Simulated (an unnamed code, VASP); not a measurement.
## Two plane-wave programs on Be

File INCAR:

```
SYSTEM = Be
ALGO = Normal
EDIFF = 1E-6
ENCUT = 520
GGA = PS
ISIF = 2
ISMEAR = 0
LASPH = .True.
LCHARG = .True.
LELF = .True.
LREAL = .False.
LVHAR = .True.
LWAVE = .False.
NBANDS = 9
NELM = 100
PREC = Accurate
SIGMA = 0.15
```

File KPOINTS:

```
k-points
0
Gamma
  24 24 14
  0 0 0
```

POSCAR

```
Be
1.0
    2.3339945147      0.0000000000      0.0000000000
   -1.1669972574      2.0212985420      0.0000000000
    0.0000000000      0.0000000000      3.4928730000
Be
2
Direct
    0.3333333333      0.6666666667      0.2500000000
    0.6666666667      0.3333333333      0.7500000000
```

Input for the unnamed code:

```yaml
crystal:
  lattice:
    - [2.3339945147, 0.0, 0.0]
    - [-1.1669972574, 2.021298542, 0.0]
    - [0.0, 0.0, 3.492873]
  atoms:
    - { symbol: Be, position: [0.3333333333, 0.6666666667, 0.25] }
    - { symbol: Be, position: [0.6666666667, 0.3333333333, 0.75] }
basis:
  ecutwfc: 420
kpoints:
  mp_grid: { grid: [24, 24, 14] }
hamiltonian:
  xc: pbesol
scf:
  occupations: { method: gaussian, width: 0.15 }
output:
  forces: true
  stress: true
  eigenvalues: true
  write_density: true
  write_potential: true
  elf: true
  volumetric_format: npy
```

Change from the starting cell: strain +0.015 along x and y, -0.030 along z, atoms carried along.

Alike in both runs: task single point; functional PBEsol; k mesh 24 × 24 × 14; occupations gaussian, width 0.15 eV; no spin polarisation.

```csv
,VASP,unnamed code
version,VASP 6.6.1,unnamed code
potentials or method,"VASP PAW PBE potentials, release 64 (Be)","scalar-relativistic, plane waves, PAW"
plane-wave cutoff (eV),520,420
valence electrons in the cell,4,4
```

|  | VASP | unnamed code | unnamed code less VASP |
| --- | --- | --- | --- |
| gap on the k mesh at the Fermi level (eV) | none | none | - |
| pressure (GPa) | -4.6 | -4.9 | -0.33 |
| traceless stress, the component that is largest in VASP (GPa) | 9.58 | 9.51 | -0.070 |

VASP's potentials were made for PBE, not for PBEsol. A gap of «none» marks a metal or a gap that the smearing closes. With one functional, cell and mesh, what is left measures potentials, basis and numerics.

Run times:

|  | unnamed code | VASP |
| --- | --- | --- |
| wall time | 4.7 s | not given |
| run on | 1 thread | 1 core |
| processor | Arm Neoverse V1 | Intel Xeon 6975P-C (Granite Rapids) |
| launch command | `dft run input.yaml --threads 1 --pin off --max-ram 2560MiB --backend cpu --events-out ev --progress --plain --runs-dir out` | `mpirun -np 1 vasp_std > vasp.out` |

Each run was timed once on a host shared with other jobs, which can slow it. A run may also have computed things that aren't shown. The unnamed code was a development build. These times show the scale of the cost.
